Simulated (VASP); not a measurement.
# In3SbAs2 (I-4m2) in VASP: further runs

The runs below take In3SbAs2 through single point, with PBE, r2SCAN.

Everything below comes from runs of VASP 6.6.1. Logs are shortened: lines on timing, memory, paths and dates and some standing lists are left out, and cuts for length are marked.

### Step 1. The cell of the first run

The structure is tetragonal, space group I-4m2 (No. 119). Conventional cell: a = 4.573 Å, b = 4.573 Å, c = 19.363 Å, α = 90.00°, β = 90.00°, γ = 90.00°. As (site symmetry 2mm) has 4 In at 2.76 Å within 3.6 Å. In (site symmetry -4m2) has 4 As at 2.76 Å within 3.6 Å. Within 3.6 Å of In (site symmetry 2mm) lie 2 As at 2.76 Å and 2 Sb at 2.89 Å. Sb (site symmetry -4m2) has 4 In at 2.89 Å within 3.8 Å.

### Step 2. Single point, PBE (33.74 Å³/atom)

Input file INCAR:

```
SYSTEM = In3SbAs2
  ALGO = Normal
  EDIFF = 1E-6
  ENCUT = 520
  GGA = PE
  ISIF = 2
  ISMEAR = -1
  LASPH = .True.
  LCHARG = .False.
  LREAL = .False.
  LWAVE = .False.
  NBANDS = 36
  NELM = 100
  PREC = Accurate
  SIGMA = 0.02
```

Input file KPOINTS:

```
k-points
0
Gamma
  6 6 6
  0 0 0
```

Input file POSCAR:

```
In3SbAs2
1.0
   -2.2863369824      2.2863369824      9.6815589523
    2.2863369824     -2.2863369824      9.6815589523
    2.2863369824      2.2863369824     -9.6815589523
As In Sb
2 3 1
Direct
    0.1705848531      0.1705848531      0.0000000000
    0.8294151469      0.8294151469      0.0000000000
    0.7500000000      0.2500000000      0.5000000000
    0.4089956032      0.9089956032      0.5000000000
    0.0910043968      0.5910043968      0.5000000000
    0.5000000000      0.5000000000      0.0000000000
```

Potentials or basis: VASP PAW PBE potentials, release 64 (As, In_d, Sb).

Run with:

```console
cat potpaw_PBE.64/As/POTCAR potpaw_PBE.64/In_d/POTCAR potpaw_PBE.64/Sb/POTCAR > POTCAR
mpirun -np 1 vasp_std > vasp.out
```

OUTCAR:

```text
SYSTEM = In3SbAs2
   EDIFF = 1E-6
   ENCUT = 520
   GGA = PE
   ISIF = 2
   ISMEAR = -1
   LASPH = .True.
   LREAL = .False.
   NELM = 100
   PREC = Accurate

 ion  position               nearest neighbor table
   1  0.171  0.171  0.000-   3 2.76   3 2.76   5 2.76   5 2.76
   2  0.829  0.829  0.000-   3 2.76   3 2.76   4 2.76   4 2.76
   3  0.750  0.250  0.500-   2 2.76   1 2.76   2 2.76   1 2.76
   4  0.409  0.909  0.500-   2 2.76   2 2.76   6 2.89   6 2.89
   5  0.091  0.591  0.500-   1 2.76   1 2.76   6 2.89   6 2.89
   6  0.500  0.500  0.000-   4 2.89   5 2.89   5 2.89   4 2.89

  LATTYP: Found a body centered tetragonal cell.
 ALAT       =     4.5726739648
 C/A-ratio  =     4.2345284299

  Lattice vectors:

 A1 = (  -2.2863369824,   2.2863369824,   9.6815589523)
 A2 = (   2.2863369824,  -2.2863369824,   9.6815589523)
 A3 = (   2.2863369824,   2.2863369824,  -9.6815589523)

Analysis of symmetry for initial positions (statically):
=====================================================================
 Subroutine PRICEL returns:
 Original cell was already a primitive cell.

 Routine SETGRP: Setting up the symmetry group for a
 body centered tetragonal supercell.

 Subroutine GETGRP returns: Found  8 space group operations
 (whereof  8 operations were pure point group operations)
 out of a pool of 16 trial point group operations.

The static configuration has the point symmetry D_2d.

Analysis of symmetry for dynamics (positions and initial velocities):
=====================================================================
 Subroutine PRICEL returns:
 Original cell was already a primitive cell.

 Routine SETGRP: Setting up the symmetry group for a
 body centered tetragonal supercell.

 Subroutine GETGRP returns: Found  8 space group operations
 (whereof  8 operations were pure point group operations)
 out of a pool of 16 trial point group operations.

The dynamic configuration has the point symmetry D_2d.

 Subroutine INISYM returns: Found  8 space group operations
 (whereof  8 operations are pure point group operations),
 and found     1 'primitive' translations

----------------------------------------------------------------------------------------

                                     Primitive cell

  volume of cell :     202.4351

  direct lattice vectors                    reciprocal lattice vectors
    -2.286336982  2.286336982  9.681558952     0.000000000  0.218690422  0.051644575
     2.286336982 -2.286336982  9.681558952     0.218690422  0.000000000  0.051644575
     2.286336982  2.286336982 -9.681558952     0.218690422  0.218690422  0.000000000

  length of vectors
    10.207215945 10.207215945 10.207215945     0.224705725  0.224705725  0.309274961

  position of ions in fractional coordinates (direct lattice)
     0.170584853  0.170584853  0.000000000
     0.829415147  0.829415147  0.000000000
     0.750000000  0.250000000  0.500000000
     0.408995603  0.908995603  0.500000000
     0.091004397  0.591004397  0.500000000
     0.500000000  0.500000000  0.000000000

  ion indices of the primitive-cell ions
   primitive index   ion index
                 1           1
                 2           2
                 3           3
                 4           4
                 5           5
                 6           6

----------------------------------------------------------------------------------------

 KPOINTS: k-points

Automatic generation of k-mesh.
 Grid dimensions read from file:
 generate k-points for:    6    6    6

 Generating k-lattice:

  Cartesian coordinates                     Fractional coordinates (reciprocal lattice)
     0.000000000  0.036448404  0.008607429     0.166666667  0.000000000  0.000000000
     0.036448404  0.000000000  0.008607429     0.000000000  0.166666667  0.000000000
     0.036448404  0.036448404  0.000000000     0.000000000  0.000000000  0.166666667

  Length of vectors
     0.037450954  0.037450954  0.051545827

  Shift w.r.t. Gamma in fractional coordinates (k-lattice)
     0.000000000  0.000000000  0.000000000

 Subroutine IBZKPT returns following result:
 ===========================================

 Found     30 irreducible k-points:

 Following reciprocal coordinates:
            Coordinates               Weight
  0.000000  0.000000  0.000000      1.000000
  0.166667  0.000000  0.000000      8.000000
  0.333333  0.000000  0.000000      8.000000
  0.500000  0.000000  0.000000      4.000000
  0.166667  0.166667  0.000000      8.000000
  0.333333  0.166667  0.000000     16.000000
[... 16 lines left out ...]
 -0.333333 -0.333333  0.166667      8.000000
 -0.166667 -0.333333  0.166667      8.000000
 [... further k-points ...]
   k-points           NKPTS =     30   k-points in BZ     NKDIM =     30   number of bands    NBANDS=     36
   number of dos      NEDOS =    301   number of ions     NIONS =      6
   total plane-waves  NPLWV = 512000
   dimension x,y,z NGX =    80 NGY =   80 NGZ =   80
   dimension x,y,z NGXF=   160 NGYF=  160 NGZF=  160
   ions per type =               2   3   1
   NGX,Y,Z   is equivalent  to a cutoff of  13.03, 13.03, 13.03 a.u.
   NGXF,Y,Z  is equivalent  to a cutoff of  26.06, 26.06, 26.06 a.u.
 SYSTEM =  In3SbAs2
   PREC   = accura    normal or accurate (medium, high low for compatibility)
   ISTART =      0    job   : 0-new  1-cont  2-samecut
   ICHARG =      2    charge: 1-file 2-atom 10-const
   ISPIN  =      1    spin polarized calculation?
   LNONCOLLINEAR =      F non collinear calculations
   LSORBIT =      F    spin-orbit coupling
   LASPH  =      T    aspherical Exc in radial PAW
   ENCUT  =  520.0 eV  38.22 Ry    6.18 a.u.  18.98 18.98 18.98*2*pi/ulx,y,z
   NELM   =    100;   NELMIN=  2; NELMDL= -5     # of ELM steps
   EDIFF  = 0.1E-05   stopping-criterion for ELM
   LREAL  =      F    real-space projection
   EDIFFG = 0.1E-04   stopping-criterion for IOM
   NSW    =      0    number of steps for IOM
   IBRION =     -1    ionic relax: 0-MD 1-quasi-New 2-CG
   NFREE  =      0    steps in history (QN), initial steepest desc. (CG)
   ISIF   =      2    stress and relaxation
   ISYM   =      2    0-nonsym 1-usesym 2-fastsym
   POTIM  = 0.5000    time-step for ionic-motion
   TEBEG  =    0.0;   TEEND  =   0.0 temperature during run
   PSTRESS=    0.0 pullay stress
   NELECT =      54.0000    total number of electrons
   NUPDOWN=      -1.0000    fix difference up-down
   EMIN   =  10.00;   EMAX   =-10.00  energy-range for DOS
   EFERMI =   0.00;   METHOD = LEGACY
   ISMEAR =    -1;   SIGMA  =   0.02  broadening in eV -4-tet -1-fermi 0-gaus
   EFERMI_NEDOS =   21; number of points for ismear=-14 and -15
   IALGO  =     38    algorithm
   IMIX   =      4    mixing-type and parameters
     AMIX     =   0.40;   BMIX     =  1.00
     AMIX_MAG =   1.60;   BMIX_MAG =  1.00
  volume/ion in A,a.u.               =      33.74       227.68
  Fermi-wavevector in a.u.,A,eV,Ry     =   1.053847  1.991482 15.110537  1.110593
  Thomas-Fermi vector in A             =   2.188984
   LORBIT       =      0    0 simple, 1 ext, 2 COOP (PROOUT), +10 PAW based schemes
   GGA     = PE    functional components
   LHFCALC =     F    Hartree Fock is set to
   AEXX    =    0.0000 exact exchange contribution
   IVDW    =     0    specifies the selected vdW correction
   LEPSILON=     F    determine dielectric tensor
   LRPA    =     F    only Hartree local field effects (RPA)
 non-spin polarized calculation
  energy-cutoff  :      520.00
  volume of cell :      202.44
 maximum number of plane-waves:      5486
 NGX is ok and might be reduce to    80
   NGX = 37   NGY = 37   NGZ = 37

 number of electron      53.9999994 magnetization

 Free energy of the ion-electron system (eV)
  ---------------------------------------------------
  ext. energy  EPLUGINS =         0.00000000
  ---------------------------------------------------
  free energy    TOTEN  =       -22.18855612 eV

  energy without entropy =      -22.18818256  energy(sigma->0) =      -22.18836934

 E-fermi :   3.5984     XC(G=0):  -8.4090

 val. band max:        3.5939337868   @ k =   0.0000   0.0000   0.0000
 cond. band min:       3.9184335241   @ k =  -0.1667  -0.1667   0.1667
 fundamental gap:      0.3244997373
 Fermi energy:         3.5984457931

 k-point     1 :       0.0000    0.0000    0.0000
  band No.  band energies     occupation
      1     -10.8325      2.00000
      2     -10.7800      2.00000
      3     -10.7542      2.00000
      4     -10.7542      2.00000
      5     -10.7347      2.00000
      6     -10.7111      2.00000
[... 28 lines left out ...]
     35       7.0735      0.00000
     36       9.9235      0.00000

 k-point     2 :       0.1667    0.0000    0.0000
  band No.  band energies     occupation
      1     -10.8291      2.00000
      2     -10.7829      2.00000
      3     -10.7559      2.00000
      4     -10.7525      2.00000
      5     -10.7306      2.00000
      6     -10.7146      2.00000
[... 28 lines left out ...]
     35       7.6384      0.00000
     36       8.7168      0.00000

 k-point     3 :       0.3333    0.0000    0.0000
  band No.  band energies     occupation
      1     -10.8237      2.00000
      2     -10.7954      2.00000
      3     -10.7585      2.00000
      4     -10.7495      2.00000
      5     -10.7242      2.00000
      6     -10.7178      2.00000
[... 28 lines left out ...]
     35       8.2666      0.00000
     36       8.3105      0.00000

 k-point     4 :       0.5000    0.0000    0.0000
  band No.  band energies     occupation
      1     -10.8215      2.00000
      2     -10.8033      2.00000
      3     -10.7617      2.00000
      4     -10.7482      2.00000
      5     -10.7220      2.00000
      6     -10.7164      2.00000
[... 28 lines left out ...]
     35       8.2285      0.00000
     36       8.2841      0.00000

 k-point     5 :       0.1667    0.1667    0.0000
  band No.  band energies     occupation
      1     -10.8276      2.00000
      2     -10.7890      2.00000
      3     -10.7592      2.00000
      4     -10.7478      2.00000
      5     -10.7270      2.00000
      6     -10.7154      2.00000
[... 655 lines left out ...]
 k-point    22 :      -0.1667    0.5000    0.1667
  band No.  band energies     occupation
      1     -10.8243      2.00000
      2     -10.7946      2.00000
      3     -10.7578      2.00000
      4     -10.7496      2.00000
      5     -10.7262      2.00000
      6     -10.7181      2.00000
[... 28 lines left out ...]
     35       8.0656      0.00000
     36       8.5605      0.00000

 k-point    23 :      -0.3333   -0.3333    0.1667
  band No.  band energies     occupation
      1     -10.8291      2.00000
      2     -10.7866      2.00000
      3     -10.7570      2.00000
      4     -10.7469      2.00000
      5     -10.7311      2.00000
      6     -10.7175      2.00000
[... 28 lines left out ...]
     35       8.0827      0.00000
     36       8.3189      0.00000

 k-point    24 :      -0.1667   -0.3333    0.1667
  band No.  band energies     occupation
      1     -10.8308      2.00000
      2     -10.7789      2.00000
      3     -10.7547      2.00000
      4     -10.7521      2.00000
      5     -10.7341      2.00000
      6     -10.7164      2.00000
[... 28 lines left out ...]
     35       7.4803      0.00000
     36       8.5702      0.00000

 [... further k-points ...]
[... 5 lines left out ...]
  --------------------------------------------------------------------------------------
  -------------------------------------------------------------------------------------
  Total       -2.7641930     -2.7641930     -2.8621636      0.0000000      0.0000000      0.0000000
  in kB      -21.8772723    -21.8772723    -22.6526629      0.0000000      0.0000000      0.0000000
  external PRESSURE =     -22.1357358 kB  Pullay stress =       0.0000000 kB

 VOLUME and BASIS-vectors are now :
 -----------------------------------------------------------------------------
  energy-cutoff  :      520.00
  volume of cell :      202.44
      direct lattice vectors                 reciprocal lattice vectors
    -2.286336982  2.286336982  9.681558952     0.000000000  0.218690422  0.051644575
     2.286336982 -2.286336982  9.681558952     0.218690422  0.000000000  0.051644575
     2.286336982  2.286336982 -9.681558952     0.218690422  0.218690422  0.000000000

 POSITION                                       TOTAL-FORCE (eV/Angst)
 -----------------------------------------------------------------------------------
      0.00000      0.00000      3.30305        -0.000000     -0.000000      0.001725
      0.00000      0.00000     16.06006         0.000000      0.000000     -0.001725
      0.00000      2.28634      4.84078         0.000000      0.000000      0.000000
      2.28634      0.00000      7.91943         0.000000      0.000000      0.035154
      2.28634      0.00000      1.76213        -0.000000     -0.000000     -0.035154
      0.00000      0.00000      9.68156         0.000000      0.000000      0.000000
 -----------------------------------------------------------------------------------
    total drift:                                0.000000     -0.000000     -0.000000

  FREE ENERGIE OF THE ION-ELECTRON SYSTEM (eV)
  ---------------------------------------------------
  free  energy   TOTEN  =       -22.1885561224 eV

  energy  without entropy=      -22.1881825600  energy(sigma->0) =      -22.18836934
```

Wall time 8.4 min (1 thread of Intel Xeon 6975P-C (Granite Rapids), shared host); peak memory 1 GiB.

What came out:

* Free energy: -22.1886 eV
* Pressure: -2.2 GPa
* Largest force: 0.035 eV/Å
* Band gap on the k mesh: zero (filled and empty bands touch)

Forces in eV/Å, atoms in the order of the input:
```
As   0.000  0.000  0.002
As   0.000  0.000 -0.002
In   0.000  0.000  0.000
In   0.000  0.000  0.035
In   0.000  0.000 -0.035
Sb   0.000  0.000  0.000
```

Caveat: semilocal functionals underestimate gaps, and a narrow one can read as zero; spin-orbit coupling is left out, which moves the levels of the heavy elements.

(Continued in part 2 of 2.)

The gap in the log of VASP goes by the Fermi energy; the results here count the filled bands.